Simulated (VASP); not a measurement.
# Na in VASP: single point with PBE

Aim: the single point of Na with PBE.

Program: VASP 6.6.1. These are calculated values, not measurements. Logs are shortened: lines on timing, memory, paths and dates and some standing lists are left out, and cuts for length are marked.

## Step 1: The cell of the first run

The cell holds a sublattice, 1 atom: a = 3.512 Å, b = 5.456 Å, c = 6.066 Å, α = 116.73°, β = 90.06°, γ = 90.00°.

## Step 2: Single point, PBE

INCAR

```
SYSTEM = Na
PREC = Accurate
ENCUT = 400
EDIFF = 1E-6
ISMEAR = 0
SIGMA = 0.1
LREAL = .FALSE.
LASPH = .TRUE.
NELM = 120
ALGO = Normal
ISIF = 2
LWAVE = .FALSE.
LCHARG = .FALSE.
GGA = PE
NBANDS = 10
GGA_COMPAT = .FALSE.
```

KPOINTS

```
Automatic mesh
0
G
  8 6 6
  0 0 0
```

POSCAR

```
Na
1.0
    0.0042180000      0.0000000000     -3.5121440000
    0.0000000000     -5.4559300000      0.0000000000
   -5.4179460000      2.7279650000      0.0000000000
Na
1
Direct
    0.4953170000      0.9932260000      0.9864520000
```

Potentials or basis: VASP PAW PBE potentials, release 64 (Na_pv).

On the command line:

```bash
> cat potpaw_PBE.64/Na_pv/POTCAR > POTCAR
> mpirun -np 1 vasp_std > vasp.out
```

OUTCAR:

```text
SYSTEM = Na
   PREC = Accurate
   ENCUT = 400
   EDIFF = 1E-6
   ISMEAR = 0
   LREAL = .FALSE.
   LASPH = .TRUE.
   NELM = 120
   ISIF = 2
   GGA = PE

 ion  position               nearest neighbor table
   1  0.495  0.993  0.986-

  LATTYP: Found a base centered monoclinic cell.
 ALAT       =    10.8358920000
 B/A-ratio  =     0.5035053875
 C/A-ratio  =     0.3241215890
 COS(beta)  =    -0.0012009749

  Lattice vectors:

 A1 = (  -5.4179460000,  -2.7279650000,   0.0000000000)
 A2 = (  -5.4179460000,   2.7279650000,   0.0000000000)
 A3 = (   0.0042180000,   0.0000000000,  -3.5121440000)

Analysis of symmetry for initial positions (statically):
=====================================================================
 Subroutine PRICEL returns:
 Original cell was already a primitive cell.

 Routine SETGRP: Setting up the symmetry group for a
 base centered monoclinic supercell.

 Subroutine GETGRP returns: Found  4 space group operations
 (whereof  2 operations were pure point group operations)
 out of a pool of  4 trial point group operations.

The static configuration has the point symmetry C_1h.
 The point group associated with its full space group is C_2h.

Analysis of symmetry for dynamics (positions and initial velocities):
=====================================================================
 Subroutine PRICEL returns:
 Original cell was already a primitive cell.

 Routine SETGRP: Setting up the symmetry group for a
 base centered monoclinic supercell.

 Subroutine GETGRP returns: Found  4 space group operations
 (whereof  2 operations were pure point group operations)
 out of a pool of  4 trial point group operations.

The dynamic configuration has the point symmetry C_1h.
 The point group associated with its full space group is C_2h.

 Subroutine INISYM returns: Found  4 space group operations
 (whereof  2 operations are pure point group operations),
 and found     1 'primitive' translations

----------------------------------------------------------------------------------------

                                     Primitive cell

  volume of cell :     103.8187

  direct lattice vectors                    reciprocal lattice vectors
     0.004218000  0.000000000 -3.512144000     0.000000000  0.000000000 -0.284726367
     0.000000000 -5.455930000  0.000000000    -0.092285896 -0.183286809 -0.000110833
    -5.417946000  2.727965000  0.000000000    -0.184571792  0.000000000 -0.000221666

  length of vectors
     3.512146533  5.455930000  6.065965043     0.284726367  0.205209048  0.184571925

  position of ions in fractional coordinates (direct lattice)
     0.495317000  0.993226000  0.986452000

  ion indices of the primitive-cell ions
   primitive index   ion index
                 1           1

----------------------------------------------------------------------------------------

 KPOINTS: Automatic mesh

Automatic generation of k-mesh.
 Grid dimensions read from file:
 generate k-points for:    8    6    6

 Generating k-lattice:

  Cartesian coordinates                     Fractional coordinates (reciprocal lattice)
     0.000000000  0.000000000 -0.035590796     0.125000000  0.000000000  0.000000000
    -0.015380983 -0.030547802 -0.000018472     0.000000000  0.166666667  0.000000000
    -0.030761965  0.000000000 -0.000036944     0.000000000  0.000000000  0.166666667

  Length of vectors
     0.035590796  0.034201508  0.030761987

  Shift w.r.t. Gamma in fractional coordinates (k-lattice)
     0.000000000  0.000000000  0.000000000

 Subroutine IBZKPT returns following result:
 ===========================================

 Found     89 irreducible k-points:

 Following reciprocal coordinates:
            Coordinates               Weight
  0.000000  0.000000  0.000000      1.000000
  0.125000  0.000000  0.000000      2.000000
  0.250000  0.000000  0.000000      2.000000
  0.375000  0.000000  0.000000      2.000000
  0.500000  0.000000  0.000000      1.000000
 -0.000000  0.166667  0.000000      4.000000
[... 16 lines left out ...]
  0.125000  0.500000  0.000000      4.000000
  0.250000  0.500000  0.000000      4.000000
 [... further k-points ...]
   k-points           NKPTS =     89   k-points in BZ     NKDIM =     89   number of bands    NBANDS=     10
   number of dos      NEDOS =    301   number of ions     NIONS =      1
   total plane-waves  NPLWV =  34560
   dimension x,y,z NGX =    24 NGY =   36 NGZ =   40
   dimension x,y,z NGXF=    48 NGYF=   72 NGZF=   80
   ions per type =               1
   NGX,Y,Z   is equivalent  to a cutoff of  11.36, 10.97, 10.96 a.u.
   NGXF,Y,Z  is equivalent  to a cutoff of  22.72, 21.94, 21.93 a.u.
 SYSTEM =  Na
   PREC   = accura    normal or accurate (medium, high low for compatibility)
   ISTART =      0    job   : 0-new  1-cont  2-samecut
   ICHARG =      2    charge: 1-file 2-atom 10-const
   ISPIN  =      1    spin polarized calculation?
   LNONCOLLINEAR =      F non collinear calculations
   LSORBIT =      F    spin-orbit coupling
   LASPH  =      T    aspherical Exc in radial PAW
   ENCUT  =  400.0 eV  29.40 Ry    5.42 a.u.   5.73  8.90  9.89*2*pi/ulx,y,z
   NELM   =    120;   NELMIN=  2; NELMDL= -5     # of ELM steps
   EDIFF  = 0.1E-05   stopping-criterion for ELM
   LREAL  =      F    real-space projection
   EDIFFG = 0.1E-04   stopping-criterion for IOM
   NSW    =      0    number of steps for IOM
   IBRION =     -1    ionic relax: 0-MD 1-quasi-New 2-CG
   NFREE  =      0    steps in history (QN), initial steepest desc. (CG)
   ISIF   =      2    stress and relaxation
   ISYM   =      2    0-nonsym 1-usesym 2-fastsym
   POTIM  = 0.5000    time-step for ionic-motion
   TEBEG  =    0.0;   TEEND  =   0.0 temperature during run
   PSTRESS=    0.0 pullay stress
   NELECT =       7.0000    total number of electrons
   NUPDOWN=      -1.0000    fix difference up-down
   EMIN   =  10.00;   EMAX   =-10.00  energy-range for DOS
   EFERMI =   0.00;   METHOD = LEGACY
   ISMEAR =     0;   SIGMA  =   0.10  broadening in eV -4-tet -1-fermi 0-gaus
   EFERMI_NEDOS =   21; number of points for ismear=-14 and -15
   IALGO  =     38    algorithm
   IMIX   =      4    mixing-type and parameters
     AMIX     =   0.40;   BMIX     =  1.00
     AMIX_MAG =   1.60;   BMIX_MAG =  1.00
  volume/ion in A,a.u.               =     103.82       700.60
  Fermi-wavevector in a.u.,A,eV,Ry     =   0.666319  1.259160  6.040730  0.443981
  Thomas-Fermi vector in A             =   1.740584
   LORBIT       =      0    0 simple, 1 ext, 2 COOP (PROOUT), +10 PAW based schemes
   GGA     = PE    functional components
   LHFCALC =     F    Hartree Fock is set to
   AEXX    =    0.0000 exact exchange contribution
   IVDW    =     0    specifies the selected vdW correction
   LEPSILON=     F    determine dielectric tensor
   LRPA    =     F    only Hartree local field effects (RPA)
 non-spin polarized calculation
 Gauss-broadening in eV      SIGMA  =   0.10
  energy-cutoff  :      400.00
  volume of cell :      103.82
 maximum number of plane-waves:      1903
   NGX = 11   NGY = 17   NGZ = 19

 number of electron       6.9999995 magnetization

 Free energy of the ion-electron system (eV)
  ---------------------------------------------------
  ext. energy  EPLUGINS =         0.00000000
  ---------------------------------------------------
  free energy    TOTEN  =        -0.79599454 eV

  energy without entropy =       -0.79350376  energy(sigma->0) =       -0.79474915

 E-fermi :  -1.6975     XC(G=0):  -4.1391

 val. band max:       -1.7346224214   @ k =   0.2500   0.3333   0.0000
 cond. band min:      -1.6161798108   @ k =   0.2500   0.0000   0.5000
 fundamental gap:      0.1184426106
 Fermi energy:        -1.6974621325

 k-point     1 :       0.0000    0.0000    0.0000
  band No.  band energies     occupation
      1     -27.1429      2.00000
      2     -27.1399      2.00000
      3     -27.1174      2.00000
      4      -3.1298      2.00000
      5       1.7163      0.00000
      6       2.4009      0.00000
      7       2.4388      0.00000
      8       3.2117      0.00000
      9       3.8844      0.00000
     10       4.3124      0.00000

 k-point     2 :       0.1250    0.0000    0.0000
  band No.  band energies     occupation
      1     -27.1425      2.00000
      2     -27.1394      2.00000
      3     -27.1224      2.00000
      4      -2.9355      2.00000
      5       1.8945      0.00000
      6       2.5762      0.00000
      7       2.6138      0.00000
      8       3.3814      0.00000
      9       4.0739      0.00000
     10       4.5018      0.00000

 k-point     3 :       0.2500    0.0000    0.0000
  band No.  band energies     occupation
      1     -27.1412      2.00000
      2     -27.1381      2.00000
      3     -27.1341      2.00000
      4      -2.3561      2.00000
      5       2.4296      0.00000
      6       2.9157      0.00000
      7       3.1395      0.00000
      8       3.6505      0.00000
      9       4.3932      0.00000
     10       4.6420      0.00000

 k-point     4 :       0.3750    0.0000    0.0000
  band No.  band energies     occupation
      1     -27.1460      2.00000
      2     -27.1400      2.00000
      3     -27.1370      2.00000
      4      -1.4037      0.00003
      5       1.5684      0.00000
      6       3.3232      0.00000
      7       4.0175      0.00000
      8       4.1991      0.00000
      9       4.9608      0.00000
     10       5.5834      0.00000

 k-point     5 :       0.5000    0.0000    0.0000
  band No.  band energies     occupation
      1     -27.1509      2.00000
      2     -27.1394      2.00000
      3     -27.1365      2.00000
      4      -0.2527      0.00000
      5       0.1013      0.00000
      6       4.5407      0.00000
      7       4.6157      0.00000
      8       5.0600      0.00000
      9       5.1719      0.00000
     10       5.3391      0.00000

 k-point     6 :      -0.0000    0.1667    0.0000
  band No.  band energies     occupation
      1     -27.1430      2.00000
      2     -27.1400      2.00000
      3     -27.1174      2.00000
      4      -2.9680      2.00000
      5       1.0588      0.00000
      6       1.4705      0.00000
      7       2.5623      0.00000
      8       3.3770      0.00000
      9       4.4806      0.00000
     10       6.0177      0.00000
[... 183 lines left out ...]
 k-point    21 :      -0.1250    0.3333    0.0000
  band No.  band energies     occupation
      1     -27.1424      2.00000
      2     -27.1396      2.00000
      3     -27.1223      2.00000
      4      -2.3135      2.00000
      5      -0.0530      0.00000
      6       1.2754      0.00000
      7       2.0749      0.00000
      8       4.7415      0.00000
      9       6.1822      0.00000
     10       6.9728      0.00000

 k-point    22 :       0.0000    0.5000    0.0000
  band No.  band energies     occupation
      1     -27.1430      2.00000
      2     -27.1401      2.00000
      3     -27.1174      2.00000
      4      -2.0526      2.00000
      5      -1.0004      0.00000
      6       0.9951      0.00000
      7       1.6284      0.00000
      8       6.1334      0.00000
      9       6.2734      0.00000
     10       7.9538      0.00000

 k-point    23 :       0.1250    0.5000    0.0000
  band No.  band energies     occupation
      1     -27.1424      2.00000
      2     -27.1396      2.00000
      3     -27.1223      2.00000
      4      -1.8571      1.97603
      5      -0.8147      0.00000
      6       1.1762      0.00000
      7       1.8164      0.00000
      8       6.1600      0.00000
      9       6.4511      0.00000
     10       7.1101      0.00000

 k-point    24 :       0.2500    0.5000    0.0000
  band No.  band energies     occupation
      1     -27.1413      2.00000
      2     -27.1385      2.00000
      3     -27.1341      2.00000
      4      -1.2775      0.00000
      5      -0.2576      0.00000
      6       1.7201      0.00000
      7       2.3668      0.00000
      8       4.7132      0.00000
      9       5.7040      0.00000
     10       6.9823      0.00000

 [... further k-points ...]

------------------------ aborting loop because EDIFF is reached ----------------------------------------

  FORCE on cell =-STRESS in cart. coord.  units (eV):
  Direction    XX          YY          ZZ          XY          YZ          ZX
  --------------------------------------------------------------------------------------
  -------------------------------------------------------------------------------------
  Total       -0.3419889     -0.3838664     -0.2725938      0.0000000      0.0000000     -0.0001055
  in kB       -5.2777262     -5.9239977     -4.2067899      0.0000000      0.0000000     -0.0016278
  external PRESSURE =      -5.1361713 kB  Pullay stress =       0.0000000 kB

 VOLUME and BASIS-vectors are now :
 -----------------------------------------------------------------------------
  energy-cutoff  :      400.00
  volume of cell :      103.82
      direct lattice vectors                 reciprocal lattice vectors
     0.004218000  0.000000000 -3.512144000     0.000000000  0.000000000 -0.284726367
     0.000000000 -5.455930000  0.000000000    -0.092285896 -0.183286809 -0.000110833
    -5.417946000  2.727965000  0.000000000    -0.184571792  0.000000000 -0.000221666

 POSITION                                       TOTAL-FORCE (eV/Angst)
 -----------------------------------------------------------------------------------
     -5.34245     -2.72797     -1.73962         0.000000      0.000000      0.000000
 -----------------------------------------------------------------------------------
    total drift:                               -0.000015     -0.000015     -0.000034

  FREE ENERGIE OF THE ION-ELECTRON SYSTEM (eV)
  ---------------------------------------------------
  free  energy   TOTEN  =        -0.7959945362 eV

  energy  without entropy=       -0.7935037563  energy(sigma->0) =       -0.79474915
```

Wall time 50 s (1 thread of AMD EPYC 7R43 (Zen 3), shared host); peak memory 0.16 GiB.

What came out:

```
Free energy            : -0.7960 eV
Pressure               : -0.5 GPa
Band gap on the k mesh : zero (an odd number of electrons rules out a gap without spin polarisation)
```

Stress tensor (GPa, compression positive):
```
-0.53  0.00  0.00
 0.00 -0.59  0.00
 0.00  0.00 -0.42
```

The gap in the log of VASP goes by the Fermi energy; the results here count the filled bands.